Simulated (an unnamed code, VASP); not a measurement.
Two plane-wave programs on TaN

File INCAR:

```
PREC     = Accurate       # precision mode
ENCUT    = 520            # plane-wave cutoff, eV
EDIFF    = 1E-6           # SCF threshold, eV
ISMEAR   = 0              # smearing method
SIGMA    = 0.15           # smearing width, eV
LREAL    = F              # projectors in reciprocal space
LASPH    = T              # aspherical terms in the spheres
NELM     = 80             # most SCF steps
ALGO     = Fast           # electronic algorithm
ISIF     = 2              # what is computed and relaxed
LWAVE    = F              # write WAVECAR
LCHARG   = F              # write CHGCAR
GGA      = PE             # functional
NBANDS   = 24             # bands
```

The input KPOINTS:

```
Automatic mesh
0
Gamma
  15 15 8
```

Contents of POSCAR:

```
TaN
1.0
    2.9168996769      0.0000000000      0.0000000000
   -1.4584498385      2.5261092205      0.0000000000
    0.0000000000      0.0000000000      5.9142266377
Ta N
2 2
Direct
   -0.0270381303     -0.0197932851      0.0000000000
    0.0270381303      0.0197932851      0.5000000000
    0.3333333333      0.6666666667      0.2500000000
    0.6666666667      0.3333333333      0.7500000000
```

Input for the unnamed code:

```yaml
crystal:
  lattice:
    - [2.9168996769, 0.0, 0.0]
    - [-1.4584498385, 2.5261092205, 0.0]
    - [0.0, 0.0, 5.9142266377]
  atoms:
    - { symbol: Ta, position: [-0.0270381303, -0.0197932851, 0.0] }
    - { symbol: Ta, position: [0.0270381303, 0.0197932851, 0.5] }
    - { symbol: "N", position: [0.3333333333, 0.6666666667, 0.25] }
    - { symbol: "N", position: [0.6666666667, 0.3333333333, 0.75] }
basis:
  ecutwfc: 520.0
kpoints:
  mp_grid: { grid: [15, 15, 8] }
hamiltonian:
  xc: pbe
  pseudopotentials: { kind: paw, paw: { folder: soft_1 } }
scf:
  occupations: { method: gaussian, width: 0.15 }
output:
  forces: true
  stress: true
  eigenvalues: true
```

Change from the starting cell: mode 4 frozen in at -0.050 Å and mode 5 at -0.050 Å (largest displacements).

Alike in both runs: task single point; functional PBE; k mesh 15 × 15 × 8; occupations gaussian, width 0.15 eV; no spin polarisation.

```csv
,VASP,unnamed code
version,VASP 6.6.1,unnamed code
potentials or method,"VASP PAW PBE potentials, release 64 (Ta_pv, N)","scalar-relativistic, plane waves, PAW"
plane-wave cutoff (eV),520,520
valence electrons in the cell,32,36
```

|  | VASP | unnamed code | unnamed code less VASP |
| --- | --- | --- | --- |
| gap on the k mesh at the Fermi level (eV) | none | none | - |
| pressure (GPa) | 1.6 | 0.8 | -0.80 |
| traceless stress, the component that is largest in VASP (GPa) | 0.41 | 0.31 | -0.094 |
| rms of the force components (eV/Å) | 0.383 | 0.381 | -0.0018 |

Atom by atom the forces differ by 0.002 eV/Å (rms over components). A gap of «none» marks a metal or a gap that the smearing closes. VASP's potentials hold 32 valence electrons a cell and the unnamed code's 36, so a difference there can come from the potentials and not from the codes.

Neither program's run includes spin-orbit coupling.

How long it took:

- unnamed code: 52 s of wall time on 2 threads of an Arm Neoverse N1, started by `dft run input.yaml --threads 2 --pin off --max-ram 4096MiB --backend cpu --events-out ev --progress --plain --runs-dir out`.

Each run was timed once on a host shared with other jobs, which can slow it. A run may also have computed things that aren't shown. The unnamed code was a development build. These times show the scale of the cost.
